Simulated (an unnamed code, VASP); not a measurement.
MnS in VASP and in the unnamed code

```
Mn S
1.0
     3.49136    0.00000    0.00000
     0.00000    3.49136    0.00000
     0.00000    0.00000   24.87505
Mn S
5 5
Cartesian
  1.7457 1.7457 7.6477
  0.0000 0.0000 9.9097
  1.7457 1.7457 12.4375
  0.0000 0.0000 14.9653
  1.7457 1.7457 17.2274
  0.0000 0.0000 7.4414
  1.7457 1.7457 10.0636
  0.0000 0.0000 12.4375
  1.7457 1.7457 14.8115
  0.0000 0.0000 17.4337
```

Alike in both runs: functional PBEsol; k mesh 10 × 10 × 1; occupations gaussian, width 0.1 eV; collinear spin.

The unnamed code relaxed the structure, and its values are those at the end. VASP's run is a single point on that final structure, the one shown.

```csv
,VASP,unnamed code
version,VASP 6.6.1,unnamed code
potentials or method,"VASP PAW PBE potentials, release 64 (Mn_pv, S)","scalar-relativistic, plane waves, PAW"
plane-wave cutoff (eV),520,420
valence electrons in the cell,95,105
```

|  | VASP | unnamed code | unnamed code less VASP |
| --- | --- | --- | --- |
| gap on the k mesh at the Fermi level (eV) | none | none | - |
| rms of the force components (eV/Å) | 0.006 | 0.003 | -0.0033 |
| net moment per atom (μB) | 2.07 | 2.07 | 0.000 |
| size of the moment on the site where the two differ most (μB) | 3.62 | 3.45 | -0.166 |

VASP's potentials were made for PBE, not for PBEsol. Site moments also hang on the region over which each program counts them. A gap of «none» marks a metal or a gap that the smearing closes. VASP's potentials hold 95 valence electrons a cell and the unnamed code's 105, so a difference there can come from the potentials and not from the codes. The unnamed code's warnings: saved state not lowest, xc potential rough in thin density.

How long it took:

- unnamed code: 7.8 min of wall time on 1 thread of an Intel Xeon at 2.7 GHz, started by `dft run input.yaml --threads 1 --pin off --max-ram 2560MiB --backend cpu --events-out ev --progress --plain --runs-dir out`.

Each time is that of a single run on a shared host, so it is rough. The unnamed code's time covers its whole relaxation, of 4 steps. The unnamed code was a development build. These times show the scale of the cost.
